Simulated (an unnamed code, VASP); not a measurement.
# One calculation of CaAl4O, two programs

```
Ca Al O
1.0
     4.03966   -0.01435   -0.09236
     0.02373    5.90745    0.08634
     0.23780    0.33006    9.90126
Ca Al O
2 8 2
Direct
  0.91663 0.52078 0.50899
  0.91673 0.05127 0.01460
  0.91673 0.01248 0.67050
  0.91665 0.52760 0.18378
  0.41684 0.53441 0.99956
  0.41710 0.00842 0.50227
  0.41659 0.28005 0.74337
  0.41642 0.76881 0.27293
  0.41662 0.74883 0.74913
  0.41650 0.26556 0.26641
  0.41650 0.26110 0.92515
  0.41670 0.02071 0.16331
```

Change from the starting cell: the structure that the rattled cell fell into.

Alike in both runs: functional PBE; k mesh 4 × 4 × 2; occupations gaussian, width 0.1 eV; no spin polarisation.

The unnamed code relaxed the structure, and its values are those at the end. VASP's run is a single point on that final structure, the one shown.

|  | VASP | unnamed code |
| --- | --- | --- |
| version | VASP 6.6.1 | unnamed code |
| potentials or method | VASP PAW PBE potentials, release 64 (Ca_sv, Al, O) | scalar-relativistic, plane waves, PAW |
| plane-wave cutoff (eV) | 520 | 420 |
| valence electrons in the cell | 56 | 56 |

The unnamed code gave:

| Quantity | Value |
| --- | --- |
| gap on the k mesh at the Fermi level (eV) | none |
| pressure (GPa) | 0.0 |
| rms of the force components (eV/Å) | 0.004 |

Problem. Which values does VASP return?

Solution. gap on the k mesh at the Fermi level (eV): none; pressure (GPa): 0.0; rms of the force components (eV/Å): 0.009.

A gap of «none» marks a metal or a gap that the smearing closes.

The k mesh is coarse, so the values compare programs but aren't converged.

Run times:

|  | unnamed code | VASP |
| --- | --- | --- |
| wall time | 7.5 min | not given |
| run on | 1 thread | 1 core |
| processor | Intel Xeon at 2.5 GHz (Skylake/Cascade Lake) | Intel Xeon Platinum 8488C (Sapphire Rapids) |
| launch command | `dft run input.yaml --threads 1 --pin off --max-ram 2560MiB --backend cpu --events-out ev --progress --plain --runs-dir out` | `mpirun -np 1 vasp_std > vasp.out` |

Each time is that of a single run on a host shared with other jobs, which can slow it. The unnamed code's time covers its whole relaxation, of 12 steps. The unnamed code was a development build.
